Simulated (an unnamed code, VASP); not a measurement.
CaF2: VASP beside the unnamed code

The input INCAR:

```
ALGO = Normal
EDIFF = 1E-6
ENCUT = 600
GGA = PS
GGA_COMPAT = F
ISIF = 2
ISMEAR = -1
LASPH = T
LCHARG = T
LELF = T
LREAL = F
LVHAR = T
LWAVE = F
NBANDS = 19
NELM = 120
PREC = Accurate
SIGMA = 0.05
```

Contents of KPOINTS:

```
k-points
0
Gamma
  8 8 8
```

The input POSCAR:

```
CaF2
1.0
    0.0000000000      2.7845626180      2.7845626180
    2.7845626180      0.0000000000      2.7845626180
    2.7845626180      2.7845626180      0.0000000000
Ca F
1 2
Direct
    0.0000000000      0.0000000000      0.0000000000
    0.7500000000      0.7500000000      0.7500000000
    0.2500000000      0.2500000000      0.2500000000
```

File input.yaml:

```yaml
crystal:
  lattice:
    - [0.0, 2.784562618, 2.784562618]
    - [2.784562618, 0.0, 2.784562618]
    - [2.784562618, 2.784562618, 0.0]
  atoms:
    - { symbol: Ca, position: [0.0, 0.0, 0.0] }
    - { symbol: F, position: [0.75, 0.75, 0.75] }
    - { symbol: F, position: [0.25, 0.25, 0.25] }
kpoints:
  mp_grid: { grid: [8, 8, 8] }
scf:
  occupations: { method: fermi_dirac, width: 0.05 }
hamiltonian:
  xc: pbesol
  pseudopotentials: { kind: all_electron, lapw: { basis_error: 0.002 } }
output:
  forces: true
  stress: true
  eigenvalues: true
```

Change from the starting cell: volume scaled by 1.06.

Alike in both runs: task single point; functional PBEsol; k mesh 8 × 8 × 8; occupations fermi-dirac, width 0.05 eV; no spin polarisation.

```csv
,VASP,unnamed code
version,VASP 6.6.1,unnamed code
potentials or method,"VASP PAW PBE potentials, release 64 (Ca_sv, F), cutoff 600 eV","all-electron LAPW, scalar-relativistic"
```

The unnamed code gave:

* gap on the k mesh at the Fermi level (eV): 6.78
* least direct gap on the mesh (eV): 7.03
* pressure (GPa): -5.8

Estimate VASP's values.

gap on the k mesh at the Fermi level (eV): 6.77; least direct gap on the mesh (eV): 7.02; pressure (GPa): -5.7.

VASP's potentials were made for PBE, not for PBEsol. The unnamed code ran all-electron here, and VASP with PAW potentials.

How long it took:

- unnamed code: 5.1 s of wall time on 2 threads of an AMD EPYC 7R43 (Zen 3), started by `dft run input.yaml --threads 2 --pin off --max-ram 6144MiB --backend cpu --events-out ev --progress --plain --runs-dir out`.

Each run was timed once on a shared host, so it is rough. A time includes anything else that the run computed. The unnamed code was a development build. These times show the scale of the cost.
